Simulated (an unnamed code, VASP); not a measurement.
## MgSiN: VASP beside the unnamed code

INCAR

```
SYSTEM = MgSiN
PREC = Accurate
ENCUT = 1330
EDIFF = 1E-7
ISMEAR = 0
SIGMA = 0.1
LREAL = .FALSE.
LASPH = .TRUE.
NELM = 120
ALGO = Normal
ISIF = 3
LWAVE = .FALSE.
LCHARG = .FALSE.
GGA = PE
IBRION = 2
NSW = 90
EDIFFG = -0.04
GGA_COMPAT = .FALSE.
NELMIN = 4
```

File KPOINTS:

```
regular mesh
0
G
  6 6 6
  0 0 0
```

The input POSCAR:

```
MgSiN
1.0
    3.3733185100      0.0000000000      0.0000000000
    0.0000000000      3.3733185100      0.0000000000
    0.0000000000      0.0000000000      3.4358674100
Mg Si N
1 1 1
Direct
    0.5000000000      0.5000000000      0.5000000000
    0.5000000000      0.5000000000      0.0000000000
    0.0000000000      0.0000000000      0.0000000000
```

Input for the unnamed code:

```yaml
crystal:
  lattice:
    - [3.37331851, 0.0, 0.0]
    - [0.0, 3.37331851, 0.0]
    - [0.0, 0.0, 3.43586741]
  atoms:
    - { symbol: Mg, position: [0.5, 0.5, 0.5] }
    - { symbol: Si, position: [0.5, 0.5, 0.0] }
    - { symbol: "N", position: [0.0, 0.0, 0.0] }
basis:
  ecutwfc: 420
kpoints:
  mp_grid: { grid: [6, 6, 6] }
hamiltonian:
  xc: pbe
scf:
  occupations: { method: gaussian, width: 0.1 }
  lower_state_search: "off"
output:
  forces: true
  stress: true
  eigenvalues: true
relax:
  adjacent_minimum: "off"
  f_tol: 0.04
  max_steps: 70
  cell: { stress_tol: 0.4 }
```

Change from the starting cell: species swapped into the DyCoC type (P4/mmm, No. 123).

Alike in both runs: task relaxation of cell and atoms; functional PBE; k mesh 6 × 6 × 6; occupations gaussian, width 0.1 eV; no spin polarisation.

```csv
,VASP,unnamed code
version,VASP 6.6.1,unnamed code
potentials or method,"VASP PAW PBE potentials, release 64 (Mg_sv, Si, N_h)","scalar-relativistic, plane waves, PAW"
plane-wave cutoff (eV),1330,420
valence electrons in the cell,19,19
```

VASP gave:

* gap on the k mesh at the Fermi level, each at its own relaxed structure (eV): none
* relaxed volume (Å³/atom): 14.25
* relaxed length of the cell vector where the two differ most in proportion (Å): 5.643

Task: Estimate the unnamed code's values.

Result: gap on the k mesh at the Fermi level, each at its own relaxed structure (eV): none; relaxed volume (Å³/atom): 15.12; relaxed length of the cell vector where the two differ most in proportion (Å): 6.072.

A gap of «none» marks a metal or a gap that the smearing closes. One of these differences is far larger than is usual between the two programs; its cause wasn't traced.

Run times:

|  | VASP | unnamed code |
| --- | --- | --- |
| wall time | not given | 57 s |
| run on | 1 core | 1 thread |
| processor | AMD EPYC 7R13 (Zen 3) | Intel Xeon Platinum 8259CL (Skylake/Cascade Lake) |
| launch command | `mpirun -np 1 vasp_std > vasp.out` | `dft run input.yaml --threads 1 --pin off --max-ram 2560MiB --backend cpu --events-out ev --progress --plain --runs-dir out` |

Each time is that of a single run on a host shared with other jobs, which can slow it. The unnamed code's time covers its whole relaxation, of 22 steps. The unnamed code was a development build. These times show the scale of the cost.
